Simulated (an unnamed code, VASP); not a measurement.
## TePb in VASP and in the unnamed code

Contents of INCAR:

```
  PREC = Accurate
  ENCUT = 520
  EDIFF = 1E-6
  ISMEAR = 0
  SIGMA = 0.05
  LREAL = F
  LASPH = T
  NELM = 60
  ALGO = Normal
  ISIF = 2
  LWAVE = F
  LCHARG = F
  GGA = PE
  NBANDS = 17
```

The input KPOINTS:

```
regular mesh
0
Gamma
  10 10 8
```

Contents of POSCAR:

```
TePb
1.0
    4.5038018960     -0.0184950319      0.0333076866
   -2.2679181155      3.8085734518     -0.0056885770
    0.0313136684      0.0119035919      4.2109872507
Pb Te
1 1
Direct
   -0.0164811895     -0.0157441687     -0.0048223969
    0.6831478561      0.3490775020      0.5048223969
```

Input for the unnamed code:

```yaml
crystal:
  lattice:
    - [4.503801896, -0.0184950319, 0.0333076866]
    - [-2.2679181155, 3.8085734518, -0.005688577]
    - [0.0313136684, 0.0119035919, 4.2109872507]
  atoms:
    - { symbol: Pb, position: [-0.0164811895, -0.0157441687, -0.0048223969] }
    - { symbol: Te, position: [0.6831478561, 0.349077502, 0.5048223969] }
basis:
  ecutwfc: 420
  ecutrho_ratio: 4
kpoints:
  mp_grid: { grid: [10, 10, 8] }
hamiltonian:
  xc: pbe
scf:
  occupations: { method: gaussian, width: 0.05 }
output:
  forces: true
  stress: true
  eigenvalues: true
```

Change from the starting cell: all atoms moved at random (sigma 0.06 Å), cell strained at random (1 %).

Alike in both runs: task single point; functional PBE; k mesh 10 × 10 × 8; occupations gaussian, width 0.05 eV; no spin polarisation.

```csv
,VASP,unnamed code
version,VASP 6.6.1,unnamed code
potentials or method,"VASP PAW PBE potentials, release 64 (Pb_d, Te)","scalar-relativistic, plane waves, PAW"
plane-wave cutoff (eV),520,420
valence electrons in the cell,20,30
```

VASP gave:

```
gap on the k mesh at the Fermi level (eV)                     : none
pressure (GPa)                                                : 0.1
traceless stress, the component that is largest in VASP (GPa) : 0.46
rms of the force components (eV/Å)                            : 0.157
```

Question: What did the unnamed code give for the same quantities?

Answer: gap on the k mesh at the Fermi level (eV): none; pressure (GPa): 0.2; traceless stress, the component that is largest in VASP (GPa): 0.45; rms of the force components (eV/Å): 0.156.

Atom by atom the forces differ by 0.001 eV/Å (rms over components). A gap of «none» marks a metal or a gap that the smearing closes. VASP's potentials hold 20 valence electrons a cell and the unnamed code's 30, so a difference there can come from the potentials and not from the codes.

Spin-orbit coupling is off throughout.

Cost of the runs:

|  | VASP | unnamed code |
| --- | --- | --- |
| wall time | not given | 23 s |
| run on | 1 core | 2 threads |
| processor | Intel Xeon 6975P-C (Granite Rapids) | Arm Neoverse V2 |
| launch command | `mpirun -np 1 vasp_std > vasp.out` | `dft run input.yaml --threads 2 --pin off --max-ram 2662MiB --backend cpu --events-out ev --progress --plain --runs-dir out` |

Each run was timed once on a shared host, so it is rough. A run may also have computed things that aren't shown. The unnamed code was a development build.
